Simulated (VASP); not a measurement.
# Si (Fd-3m) in VASP: a series of runs

The runs below take Si through single point, relaxation of cell and atoms, with LDA.

All numbers are computed with VASP 6.6.1; they aren't measurements. Logs are shortened: lines on timing, memory, paths and dates and some standing lists are left out, and cuts for length are marked.

## (1) The cell of the first run

Symmetry: Fd-3m, No. 227, cubic system. Conventional cell: a = 5.402 Å, b = 5.402 Å, c = 5.402 Å, α = 90.00°, β = 90.00°, γ = 90.00°. Within 3.1 Å of Si (site symmetry -43m) lie 4 Si at 2.34 Å.

## (2) Single point, LDA

Contents of INCAR:

```
SYSTEM = Si
PREC = Accurate ; ENCUT = 500
EDIFF = 1E-6 ; ISMEAR = 0
SIGMA = 0.02 ; LREAL = .False.
LASPH = .True. ; NELM = 120
ALGO = Normal ; ISIF = 2
LWAVE = .False. ; LCHARG = .False.
GGA = CA ; NBANDS = 11
GGA_COMPAT = .False.
```

Contents of KPOINTS:

```
Automatic mesh
0
Gamma
  10 10 10
  0 0 0
```

Contents of POSCAR:

```
Si
1.0
    0.0000000000      2.7009244566      2.7009244566
    2.7009244566      0.0000000000      2.7009244566
    2.7009244566      2.7009244566      0.0000000000
Si
2
Direct
    0.0000000000      0.0000000000      0.0000000000
    0.2500000000      0.2500000000      0.2500000000
```

Potentials or basis: VASP PAW LDA potentials, release 64 (Si).

Started as:

```
cat potpaw_LDA.64/Si/POTCAR > POTCAR
mpirun -np 1 vasp_std > vasp.out
```

OUTCAR:

```text
SYSTEM = Si
   PREC = Accurate
   ENCUT = 500
   EDIFF = 1E-6
   ISMEAR = 0
   LREAL = .False.
   LASPH = .True.
   NELM = 120
   ISIF = 2
   GGA = CA

 ion  position               nearest neighbor table
   1  0.000  0.000  0.000-   2 2.34   2 2.34   2 2.34   2 2.34
   2  0.250  0.250  0.250-   1 2.34   1 2.34   1 2.34   1 2.34

  LATTYP: Found a face centered cubic cell.
 ALAT       =     5.4018489132

  Lattice vectors:

 A1 = (   0.0000000000,   2.7009244566,   2.7009244566)
 A2 = (   2.7009244566,   0.0000000000,   2.7009244566)
 A3 = (   2.7009244566,   2.7009244566,   0.0000000000)

Analysis of symmetry for initial positions (statically):
=====================================================================
 Subroutine PRICEL returns:
 Original cell was already a primitive cell.

 Routine SETGRP: Setting up the symmetry group for a
 face centered cubic supercell.

 Subroutine GETGRP returns: Found 48 space group operations
 (whereof 24 operations were pure point group operations)
 out of a pool of 48 trial point group operations.

The static configuration has the point symmetry T_d .
 The point group associated with its full space group is O_h .

Analysis of symmetry for dynamics (positions and initial velocities):
=====================================================================
 Subroutine PRICEL returns:
 Original cell was already a primitive cell.

 Routine SETGRP: Setting up the symmetry group for a
 face centered cubic supercell.

 Subroutine GETGRP returns: Found 48 space group operations
 (whereof 24 operations were pure point group operations)
 out of a pool of 48 trial point group operations.

The dynamic configuration has the point symmetry T_d .
 The point group associated with its full space group is O_h .

 Subroutine INISYM returns: Found 48 space group operations
 (whereof 24 operations are pure point group operations),
 and found     1 'primitive' translations

----------------------------------------------------------------------------------------

                                     Primitive cell

  volume of cell :      39.4064

  direct lattice vectors                    reciprocal lattice vectors
     0.000000000  2.700924457  2.700924457    -0.185121801  0.185121801  0.185121801
     2.700924457  0.000000000  2.700924457     0.185121801 -0.185121801  0.185121801
     2.700924457  2.700924457  0.000000000     0.185121801  0.185121801 -0.185121801

  length of vectors
     3.819683997  3.819683997  3.819683997     0.320640365  0.320640365  0.320640365

  position of ions in fractional coordinates (direct lattice)
     0.000000000  0.000000000  0.000000000
     0.250000000  0.250000000  0.250000000

  ion indices of the primitive-cell ions
   primitive index   ion index
                 1           1
                 2           2

----------------------------------------------------------------------------------------

 KPOINTS: Automatic mesh

Automatic generation of k-mesh.
 Grid dimensions read from file:
 generate k-points for:   10   10   10

 Generating k-lattice:

  Cartesian coordinates                     Fractional coordinates (reciprocal lattice)
    -0.018512180  0.018512180  0.018512180     0.100000000  0.000000000  0.000000000
     0.018512180 -0.018512180  0.018512180     0.000000000  0.100000000  0.000000000
     0.018512180  0.018512180 -0.018512180     0.000000000  0.000000000  0.100000000

  Length of vectors
     0.032064037  0.032064037  0.032064037

  Shift w.r.t. Gamma in fractional coordinates (k-lattice)
     0.000000000  0.000000000  0.000000000

 Subroutine IBZKPT returns following result:
 ===========================================

 Found     47 irreducible k-points:

 Following reciprocal coordinates:
            Coordinates               Weight
  0.000000  0.000000  0.000000      1.000000
  0.100000  0.000000  0.000000      8.000000
  0.200000  0.000000  0.000000      8.000000
  0.300000  0.000000  0.000000      8.000000
  0.400000  0.000000  0.000000      8.000000
  0.500000  0.000000  0.000000      4.000000
[... 16 lines left out ...]
  0.300000  0.300000  0.000000      6.000000
  0.400000  0.300000  0.000000     24.000000
 [... further k-points ...]
   k-points           NKPTS =     47   k-points in BZ     NKDIM =     47   number of bands    NBANDS=     11
   number of dos      NEDOS =    301   number of ions     NIONS =      2
   total plane-waves  NPLWV =  21952
   dimension x,y,z NGX =    28 NGY =   28 NGZ =   28
   dimension x,y,z NGXF=    56 NGYF=   56 NGZF=   56
   ions per type =               2
   NGX,Y,Z   is equivalent  to a cutoff of  12.19, 12.19, 12.19 a.u.
   NGXF,Y,Z  is equivalent  to a cutoff of  24.37, 24.37, 24.37 a.u.
 SYSTEM =  Si
   PREC   = accura    normal or accurate (medium, high low for compatibility)
   ISTART =      0    job   : 0-new  1-cont  2-samecut
   ICHARG =      2    charge: 1-file 2-atom 10-const
   ISPIN  =      1    spin polarized calculation?
   LNONCOLLINEAR =      F non collinear calculations
   LSORBIT =      F    spin-orbit coupling
   LASPH  =      T    aspherical Exc in radial PAW
   ENCUT  =  500.0 eV  36.75 Ry    6.06 a.u.   6.96  6.96  6.96*2*pi/ulx,y,z
   NELM   =    120;   NELMIN=  2; NELMDL= -5     # of ELM steps
   EDIFF  = 0.1E-05   stopping-criterion for ELM
   LREAL  =      F    real-space projection
[... 7 lines left out ...]
   TEBEG  =    0.0;   TEEND  =   0.0 temperature during run
   PSTRESS=    0.0 pullay stress
   NELECT =       8.0000    total number of electrons
   NUPDOWN=      -1.0000    fix difference up-down
   EMIN   =  10.00;   EMAX   =-10.00  energy-range for DOS
   EFERMI =   0.00;   METHOD = LEGACY
   ISMEAR =     0;   SIGMA  =   0.02  broadening in eV -4-tet -1-fermi 0-gaus
   EFERMI_NEDOS =   21; number of points for ismear=-14 and -15
   IALGO  =     38    algorithm
   IMIX   =      4    mixing-type and parameters
     AMIX     =   0.40;   BMIX     =  1.00
     AMIX_MAG =   1.60;   BMIX_MAG =  1.00
  volume/ion in A,a.u.               =      19.70       132.96
  Fermi-wavevector in a.u.,A,eV,Ry     =   0.962164  1.818226 12.595721  0.925759
  Thomas-Fermi vector in A             =   2.091599
   LORBIT       =      0    0 simple, 1 ext, 2 COOP (PROOUT), +10 PAW based schemes
   GGA     = CA    functional components
   LHFCALC =     F    Hartree Fock is set to
   AEXX    =    0.0000 exact exchange contribution
   IVDW    =     0    specifies the selected vdW correction
   LEPSILON=     F    determine dielectric tensor
   LRPA    =     F    only Hartree local field effects (RPA)
 non-spin polarized calculation
 Gauss-broadening in eV      SIGMA  =   0.02
  energy-cutoff  :      500.00
  volume of cell :       39.41
 maximum number of plane-waves:      1012
   NGX = 13   NGY = 13   NGZ = 13

 number of electron       8.0000001 magnetization

 Free energy of the ion-electron system (eV)
  ---------------------------------------------------
  ext. energy  EPLUGINS =         0.00000000
  ---------------------------------------------------
  free energy    TOTEN  =       -11.91904226 eV

  energy without entropy =      -11.91904226  energy(sigma->0) =      -11.91904226

 E-fermi :   6.0969     XC(G=0):  -9.6658

 val. band max:        5.9340927289   @ k =   0.0000   0.0000   0.0000
 cond. band min:       6.3864995323   @ k =   0.4000   0.4000   0.0000
 fundamental gap:      0.4524068034
 Fermi energy:         6.0968513801

 k-point     1 :       0.0000    0.0000    0.0000
  band No.  band energies     occupation
      1      -6.1329      2.00000
      2       5.9341      2.00000
      3       5.9341      2.00000
      4       5.9341      2.00000
      5       8.4649      0.00000
      6       8.4649      0.00000
      7       8.4649      0.00000
      8       9.3270      0.00000
      9      13.6700      0.00000
     10      13.6700      0.00000
     11      13.6797      0.00000

 k-point     2 :       0.1000    0.0000    0.0000
  band No.  band energies     occupation
      1      -6.0002      2.00000
      2       4.7752      2.00000
      3       5.7318      2.00000
      4       5.7318      2.00000
      5       8.4765      0.00000
      6       8.7618      0.00000
      7       8.7618      0.00000
      8      10.2398      0.00000
      9      13.2912      0.00000
     10      13.2912      0.00000
     11      14.2368      0.00000

 k-point     3 :       0.2000    0.0000    0.0000
  band No.  band energies     occupation
      1      -5.6080      2.00000
      2       2.8914      2.00000
      3       5.3464      2.00000
      4       5.3464      2.00000
      5       8.1135      0.00000
      6       9.2721      0.00000
      7       9.2721      0.00000
      8      11.9816      0.00000
      9      12.9580      0.00000
     10      12.9580      0.00000
     11      14.9150      0.00000

 k-point     4 :       0.3000    0.0000    0.0000
  band No.  band energies     occupation
      1      -4.9826      2.00000
      2       1.0830      2.00000
      3       5.0095      2.00000
      4       5.0095      2.00000
      5       7.7457      0.00000
      6       9.4304      0.00000
      7       9.4304      0.00000
      8      13.4976      0.00000
      9      13.5084      0.00000
     10      13.5084      0.00000
     11      14.7154      0.00000
[... 239 lines left out ...]
 k-point    22 :      -0.2000    0.2000    0.0000
  band No.  band energies     occupation
      1      -4.7637      2.00000
      2       1.4307      2.00000
      3       2.8618      2.00000
      4       5.0812      2.00000
      5       8.7853      0.00000
      6       9.9050      0.00000
      7      10.1921      0.00000
      8      11.6258      0.00000
      9      11.9978      0.00000
     10      16.5595      0.00000
     11      16.7496      0.00000

 k-point    23 :       0.3000    0.3000    0.0000
  band No.  band energies     occupation
      1      -4.5619      2.00000
      2       1.5073      2.00000
      3       3.6686      2.00000
      4       3.6686      2.00000
      5       6.6833      0.00000
      6       8.2305      0.00000
      7      12.5842      0.00000
      8      12.5842      0.00000
      9      15.0846      0.00000
     10      15.4244      0.00000
     11      18.2762      0.00000

 k-point    24 :       0.4000    0.3000    0.0000
  band No.  band energies     occupation
      1      -3.9398      2.00000
      2       0.4917      2.00000
      3       3.0196      2.00000
      4       3.4620      2.00000
      5       6.8715      0.00000
      6       8.0658      0.00000
      7      12.8841      0.00000
      8      12.9993      0.00000
      9      16.4399      0.00000
     10      16.7255      0.00000
     11      18.0329      0.00000

 [... further k-points ...]
[... 5 lines left out ...]
  --------------------------------------------------------------------------------------
  -------------------------------------------------------------------------------------
  Total        0.0128858      0.0128858      0.0128858      0.0000000      0.0000000      0.0000000
  in kB        0.5239092      0.5239092      0.5239092      0.0000000      0.0000000      0.0000000
  external PRESSURE =       0.5239092 kB  Pullay stress =       0.0000000 kB

 VOLUME and BASIS-vectors are now :
 -----------------------------------------------------------------------------
  energy-cutoff  :      500.00
  volume of cell :       39.41
      direct lattice vectors                 reciprocal lattice vectors
     0.000000000  2.700924457  2.700924457    -0.185121801  0.185121801  0.185121801
     2.700924457  0.000000000  2.700924457     0.185121801 -0.185121801  0.185121801
     2.700924457  2.700924457  0.000000000     0.185121801  0.185121801 -0.185121801

 POSITION                                       TOTAL-FORCE (eV/Angst)
 -----------------------------------------------------------------------------------
      0.00000      0.00000      0.00000        -0.000000     -0.000000     -0.000000
      1.35046      1.35046      1.35046         0.000000      0.000000      0.000000
 -----------------------------------------------------------------------------------
    total drift:                                0.000000      0.000000     -0.000000

  FREE ENERGIE OF THE ION-ELECTRON SYSTEM (eV)
  ---------------------------------------------------
  free  energy   TOTEN  =       -11.9190422599 eV

  energy  without entropy=      -11.9190422599  energy(sigma->0) =      -11.91904226
```

Run time: 22 s. Hardware: 1 thread of Intel Xeon 8259CL, shared host; peak memory 0.14 GiB.

Results:

```yaml
Free_energy: -11.9190 eV
Pressure: 0.1 GPa
Band_gap_on_the_k_mesh: 0.45 eV (least direct gap 2.53 eV)
```

A k mesh can miss the band edges.

(Part 1 of 2 ends here.)
